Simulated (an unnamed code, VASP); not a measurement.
Two plane-wave programs on CsSb2

```
Cs Sb
1.0
     4.96916    0.00000    0.00000
     0.00000    4.96916    0.00000
     0.00000    0.00000    7.58195
Cs Sb
2 4
Direct
  0.00000 0.50000 0.70000
  0.50000 0.00000 0.30000
  0.00000 0.00000 0.00000
  0.50000 0.50000 0.00000
  0.00000 0.50000 0.27000
  0.50000 0.00000 0.73000
```

Alike in both runs: task relaxation of cell and atoms; functional PBE; k mesh 4 × 4 × 2; occupations gaussian, width 0.1 eV; no spin polarisation.

|  | VASP | unnamed code |
| --- | --- | --- |
| version | VASP 6.6.1 | unnamed code |
| potentials or method | VASP PAW PBE potentials, release 64 (Cs_sv, Sb), cutoff 600 eV | scalar-relativistic, plane waves, PAW |
| valence electrons in the cell | 38 | 78 |

|  | VASP | unnamed code | unnamed code less VASP |
| --- | --- | --- | --- |
| gap on the k mesh at the Fermi level, each at its own relaxed structure (eV) | none | none | - |
| relaxed volume (Å³/atom) | 45.19 | 44.75 | -0.434 |
| relaxed length of the cell vector where the two differ most in proportion (Å) | 8.155 | 8.098 | -0.0567 |

A gap of «none» marks a metal or a gap that the smearing closes. VASP's potentials hold 38 valence electrons a cell and the unnamed code's 78, so a difference there can come from the potentials and not from the codes.

The k mesh is coarse, so the values compare programs but aren't converged. Neither program's run includes spin-orbit coupling. Noted on VASP's run: the volume moved by over 15 %.

Time and hardware:

- unnamed code: 109 s of wall time on 1 thread of an Arm Neoverse V1, started by `dft run input.yaml --threads 1 --pin off --max-ram 2560MiB --backend cpu --events-out ev --progress --plain --runs-dir out`.

Each time is that of a single run on a host shared with other jobs, which can slow it. The unnamed code's time covers its whole relaxation, of 12 steps. The unnamed code was a development build. These times show the scale of the cost.
